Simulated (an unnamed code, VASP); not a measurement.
Mg3CdS4: VASP beside the unnamed code

INCAR

```
SYSTEM = Mg3CdS4
ALGO     = Normal         ! electronic algorithm
EDIFF    = 1E-6           ! SCF threshold, eV
EDIFFG   = -0.025         ! ionic threshold
ENCUT    = 600            ! plane-wave cutoff, eV
GGA      = PE             ! functional
IBRION   = 2              ! ionic algorithm
ISIF     = 3              ! what is computed and relaxed
ISMEAR   = 0              ! smearing method
LASPH    = .TRUE.         ! aspherical terms in the spheres
LCHARG   = .FALSE.        ! write CHGCAR
LREAL    = .FALSE.        ! projectors in reciprocal space
LWAVE    = .FALSE.        ! write WAVECAR
NELM     = 80             ! most SCF steps
NSW      = 80             ! ionic steps
PREC     = Accurate       ! precision mode
SIGMA    = 0.1            ! smearing width, eV
```

Contents of KPOINTS:

```
k-points
0
G
  4 4 4
  0 0 0
```

POSCAR

```
Mg3CdS4
1.0
    5.2891759381     -0.0713536387     -0.0338729561
   -0.0713536387      5.3583219575     -0.1133182876
   -0.0338729561     -0.1133182876      5.2335066496
Mg Cd S
3 1 4
Direct
    0.4975754439     -0.0038386131      0.5055574526
    0.5076689593      0.4970593458     -0.0022856308
   -0.0038532334      0.4955278988      0.4924971686
   -0.0081629763      0.0051957183     -0.0004945187
    0.0005823160      0.4992740263     -0.0108033047
    0.4953195255      0.5126366240      0.5061388343
    0.0062499258     -0.0065575754      0.4989076885
    0.5046200393      0.0007025752      0.0104823102
```

Input for the unnamed code:

```yaml
crystal:
  lattice:
    - [5.2891759381, -0.0713536387, -0.0338729561]
    - [-0.0713536387, 5.3583219575, -0.1133182876]
    - [-0.0338729561, -0.1133182876, 5.2335066496]
  atoms:
    - { symbol: Mg, position: [0.4975754439, -0.0038386131, 0.5055574526] }
    - { symbol: Mg, position: [0.5076689593, 0.4970593458, -0.0022856308] }
    - { symbol: Mg, position: [-0.0038532334, 0.4955278988, 0.4924971686] }
    - { symbol: Cd, position: [-0.0081629763, 0.0051957183, -0.0004945187] }
    - { symbol: S, position: [0.000582316, 0.4992740263, -0.0108033047] }
    - { symbol: S, position: [0.4953195255, 0.512636624, 0.5061388343] }
    - { symbol: S, position: [0.0062499258, -0.0065575754, 0.4989076885] }
    - { symbol: S, position: [0.5046200393, 0.0007025752, 0.0104823102] }
basis:
  ecutwfc: 420
kpoints:
  mp_grid: { grid: [4, 4, 4] }
hamiltonian:
  xc: pbe
scf:
  occupations: { method: gaussian, width: 0.1 }
  lower_state_search: "off"
output:
  forces: true
  stress: true
  eigenvalues: true
relax:
  adjacent_minimum: "off"
  f_tol: 0.025
  max_steps: 60
  cell: { stress_tol: 0.25 }
```

Change from the starting cell: cell x1, atoms moved at random (sigma 0.05 Å) and cell strained at random (1.5 %), then relaxed without symmetry.

Alike in both runs: task relaxation of cell and atoms; functional PBE; k mesh 4 × 4 × 4; occupations gaussian, width 0.1 eV; no spin polarisation.

```csv
,VASP,unnamed code
version,VASP 6.6.1,unnamed code
potentials or method,"VASP PAW PBE potentials, release 64 (Mg, Cd, S), cutoff 600 eV","scalar-relativistic, plane waves, PAW"
valence electrons in the cell,42,74
```

The unnamed code gave:

```
gap on the k mesh at the Fermi level, each at its own relaxed structure (eV) : 0.51
relaxed volume (Å³/atom)                                                     : 18.75
relaxed cell length with the largest relative difference (Å)                 : 5.314
```

**Question.** Estimate VASP's values.

**Answer.** gap on the k mesh at the Fermi level, each at its own relaxed structure (eV): 0.51; relaxed volume (Å³/atom): 18.73; relaxed cell length with the largest relative difference (Å): 5.312.

VASP's potentials hold 42 valence electrons a cell and the unnamed code's 74, so a difference there can come from the potentials and not from the codes.

Cost of the runs:

|  | VASP | unnamed code |
| --- | --- | --- |
| wall time | not given | 27 s |
| run on | 1 core | 4 threads |
| processor | AMD EPYC 9R45 (Zen 5) | Arm Neoverse V2 |
| launch command | `mpirun -np 1 vasp_std > vasp.out` | `dft run input.yaml --threads 4 --pin off --max-ram 8192MiB --backend cpu --events-out ev --progress --plain --runs-dir out` |

Each time is that of a single run on a shared host, so it is rough. The unnamed code's time covers its whole relaxation, of 5 steps. The unnamed code was a development build.
